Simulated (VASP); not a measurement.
**SiS2: single point with PBE**

SiS2, a sheet with vacuum:

```
Si S
1.0
     5.73227    0.00000    0.00000
    -2.86613    4.96429    0.00000
     0.00000    0.00000   14.00000
Si S
1 2
Direct
  0.00000 0.00000 0.50000
  0.33333 0.66667 0.50000
  0.66667 0.33333 0.50000
```

The cell was built from a structure type or drawn by symmetry, and may not be a known phase.

```yaml
Program: VASP 6.6.1
Task: single point
Functional: PBE
Potentials_or_basis: VASP PAW PBE potentials, release 64 (Si, S)
Cutoff: 400 eV
k_mesh: 6 × 6 × 1
Occupations: gaussian, width 0.1 eV
Spin: no spin polarisation
Dipole_correction: yes
Further_INCAR_settings: ALGO = Normal; EDIFF = 1e-06; NBANDS = 15; NELMDL = -8
```

```
Band gap on the k mesh : zero (filled and empty bands overlap)
```

Levels at points of the mesh, in eV from the Fermi level:
```csv
k point,band 6,band 7,band 8,band 9,band 10,band 11
"(0.00, 0.00, 0.00)",-1.32,-1.26,-1.26,0.11,1.13,2.82
"(0.50, 0.00, 0.00)",-0.69,-0.60,-0.41,0.41,0.68,1.80
```

It took 43 s on 1 thread of Intel(R) Xeon(R) Platinum 8559C (Emerald Rapids) (shared host), peak memory 0.4 GiB.
